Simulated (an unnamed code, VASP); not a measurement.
# Rb3Mg in VASP and in the unnamed code

```
Rb Mg
1.0
     4.12774    0.00000    0.00000
     0.00000    4.12774    0.00000
     0.00000    0.00000    8.36531
Rb Mg
3 1
Direct
  0.00000 0.00000 0.74742
  0.00000 0.00000 0.25258
  0.50000 0.50000 0.00000
  0.50000 0.50000 0.50000
```

Change from the starting cell: species swapped into the MnFe3 type (P4/mmm, No. 123).

Alike in both runs: task relaxation of cell and atoms; functional PBE; k mesh 4 × 4 × 2; occupations gaussian, width 0.1 eV; no spin polarisation.

|  | VASP | unnamed code |
| --- | --- | --- |
| version | VASP 6.6.1 | unnamed code |
| potentials or method | VASP PAW PBE potentials, release 64 (Rb_sv, Mg), cutoff 600 eV | scalar-relativistic, plane waves, PAW |
| valence electrons in the cell | 29 | 37 |

The unnamed code gave:

```
gap on the k mesh at the Fermi level, each at its own relaxed structure (eV) : none
relaxed volume (Å³/atom)                                                     : 70.14
relaxed cell length with the largest relative difference (Å)                 : 11.631
```

Problem. What did VASP give for the same quantities?

Solution. gap on the k mesh at the Fermi level, each at its own relaxed structure (eV): none; relaxed volume (Å³/atom): 69.37; relaxed cell length with the largest relative difference (Å): 13.490.

A gap of «none» marks a metal or a gap that the smearing closes. One of these differences is far larger than is usual between the two programs; its cause wasn't traced. VASP's potentials hold 29 valence electrons a cell and the unnamed code's 37, so a difference there can come from the potentials and not from the codes.

The k mesh is coarse, so the values compare programs but aren't converged. Noted on VASP's run: the volume moved by over 15 %.

Cost of the runs:

|  | VASP | unnamed code |
| --- | --- | --- |
| wall time | not given | 72 s |
| run on | 1 core | 1 thread |
| processor | AMD EPYC 7R43 (Zen 3) | Arm Neoverse N1 |
| launch command | `mpirun -np 1 vasp_std > vasp.out` | `dft run input.yaml --threads 1 --pin off --max-ram 2560MiB --backend cpu --events-out ev --progress --plain --runs-dir out` |

Each run was timed once on a shared host, so it is rough. The unnamed code's time covers its whole relaxation, of 12 steps. The unnamed code was a development build.
